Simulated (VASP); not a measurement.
Rh: single point with BLYP

Rh:

```
CELL_PARAMETERS angstrom
4.97561 0.00000 0.00000
0.00000 4.97561 0.00000
0.00000 0.00000 4.97561
ATOMIC_POSITIONS crystal
Rh 0.00000 0.00000 0.00000
Rh 0.50000 0.50000 0.50000
Rh 0.25000 0.00000 0.50000
Rh 0.75000 0.00000 0.50000
Rh 0.50000 0.25000 0.00000
Rh 0.50000 0.75000 0.00000
Rh 0.00000 0.50000 0.25000
Rh 0.00000 0.50000 0.75000
```

| Item | Value |
| --- | --- |
| Program | VASP 6.6.1 |
| Task | single point |
| Functional | BLYP |
| Potentials or basis | VASP PAW PBE potentials, release 64 (Rh_pv) |
| Cutoff | 520 eV |
| k mesh | 7 × 7 × 7 |
| Occupations | fermi-dirac, width 0.1 eV |
| Spin | no spin polarisation |
| Dipole correction | no |
| Further INCAR settings | ALGO = Normal; EDIFF = 1e-06; NBANDS = 70 |

| Property | Result |
| --- | --- |
| Pressure | 0.5 GPa |
| Band gap on the k mesh | zero (bands 60 and 61 overlap by 0.34 eV) |

Levels at points of the mesh, in eV from the Fermi level:
```tsv
k point	band 58	band 59	band 60	band 61	band 62	band 63
(0.00, 0.00, 0.00)	-0.29	-0.29	0.20	0.20	0.20	0.53
```

Run time: 3.9 min on 1 thread of Intel(R) Xeon(R) Platinum 8375C CPU @ 2.90GHz (Ice Lake), on a shared host, peak memory 0.3 GiB.

Caveat: the PAW data sets were made with another functional, which shifts forces and pressure a little.
